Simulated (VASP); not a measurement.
Wanted: the native input for a VASP 6.6.1 run.

- Task: single point
- Functional: PBE
- Potentials or basis: VASP PAW PBE potentials, release 64 (Si, N)
- Cutoff: 520 eV
- k mesh: 4 × 4 × 5
- Occupations: fermi-dirac, width 0.02 eV
- Spin: no spin polarisation
- Dipole correction: no
- Further INCAR settings: LREAL = Auto; ALGO = Normal; EDIFF = 1e-06; NBANDS = 84

The structure of Si3N4 (Nierite) lies in POSCAR:

```
Si3N4
1.0
    7.7650000000      0.0000000000      0.0000000000
   -3.8825000000      6.7246872604      0.0000000000
    0.0000000000      0.0000000000      5.6275000000
Si N
12 16
Direct
    0.5119131261      0.0823944889      0.1925079466
    0.9176055111      0.4295186372      0.1925079466
    0.5704813628      0.4880868739      0.1925079466
    0.0823944889      0.5119131261      0.6925079466
    0.4295186372      0.9176055111      0.6925079466
    0.4880868739      0.5704813628      0.6925079466
    0.1676192541      0.2535666468      0.9857572458
    0.7464333532      0.9140526073      0.9857572458
    0.0859473927      0.8323807459      0.9857572458
    0.2535666468      0.1676192541      0.4857572458
    0.9140526073      0.7464333532      0.4857572458
    0.8323807459      0.0859473927      0.4857572458
    0.0000000000      0.0000000000      0.9867190667
    0.0000000000      0.0000000000      0.4867190667
    0.3333333333      0.6666666667      0.6341183064
    0.6666666667      0.3333333333      0.1341183064
    0.3441666589      0.9543346072      0.9654620044
    0.0456653928      0.3898320517      0.9654620044
    0.6101679483      0.6558333411      0.9654620044
    0.9543346072      0.3441666589      0.4654620044
    0.3898320517      0.0456653928      0.4654620044
    0.6558333411      0.6101679483      0.4654620044
    0.3186679653      0.3159721434      0.2325936788
    0.6840278566      1.0026958219      0.2325936788
   -0.0026958219      0.6813320347      0.2325936788
    0.3159721434      0.3186679653      0.7325936788
    1.0026958219      0.6840278566      0.7325936788
    0.6813320347     -0.0026958219      0.7325936788
```

One way to write it, as run:

INCAR

```
ALGO = Normal
EDIFF = 1E-6
ENCUT = 520
GGA = PE
ISIF = 2
ISMEAR = -1
LASPH = True
LCHARG = False
LREAL = Auto
LWAVE = False
NBANDS = 84
NELM = 100
PREC = Accurate
SIGMA = 0.02
```

KPOINTS

```
k-points
0
Gamma
  4 4 5
```

Potentials or basis: VASP PAW PBE potentials, release 64 (Si, N).

Launch:

```sh
$ cat potpaw_PBE.64/Si/POTCAR potpaw_PBE.64/N/POTCAR > POTCAR
$ mpirun -np 1 vasp_std > vasp.out
```

Results of the run:

* Pressure: 3.9 GPa
* Largest force: 0.018 eV/Å
* Band gap on the k mesh: 4.68 eV, indirect (least direct gap 4.74 eV)

Run time: 16 min on 1 thread of Intel(R) Xeon(R) Platinum 8375C CPU @ 2.90GHz (Ice Lake), on a shared host, peak memory 0.49 GiB.
